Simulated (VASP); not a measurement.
**NaF: electric field gradients with PBE**

The system is NaF.

```
Na F
1.0
     0.00000    1.68426    1.68426
     1.68426    0.00000    1.68426
     1.68426    1.68426    0.00000
Na F
1 1
Direct
  0.00000 0.00000 0.00000
  0.50000 0.50000 0.50000
```

```yaml
Program: VASP 6.6.1
Task: electric field gradients
Functional: PBE
Potentials_or_basis: VASP PAW PBE potentials, release 64 (Na_pv, F)
Cutoff: 520 eV
k_mesh: 11 × 11 × 11
Occupations: fermi-dirac, width 0.03 eV
Spin: no spin polarisation
Dipole_correction: no
Further_INCAR_settings: ALGO = Normal; EDIFF = 1e-08; NBANDS = 14
```

The pressure is 472.2 GPa. The band gap on the k mesh is 14.69 eV (least direct gap 15.35 eV) and the largest electric field gradient by atom is under 0.05 V/Å² on every atom.

Levels at points of the mesh, in eV from the valence-band top:
```csv
k point,band 4,band 5,band 6,band 7,band 8,band 9,band 10,band 11
"(0.00, 0.00, 0.00)",-17.87,0.00,0.00,0.00,16.16,25.23,25.23,25.23
```

Wall time 6.2 s on 1 thread of Intel(R) Xeon(R) Platinum 8375C CPU @ 2.90GHz (Ice Lake), on a shared host, peak memory 0.11 GiB.

Caveat: the cell stands under pressure; an odd mesh through Γ misses points on the zone boundary, where band edges can lie.
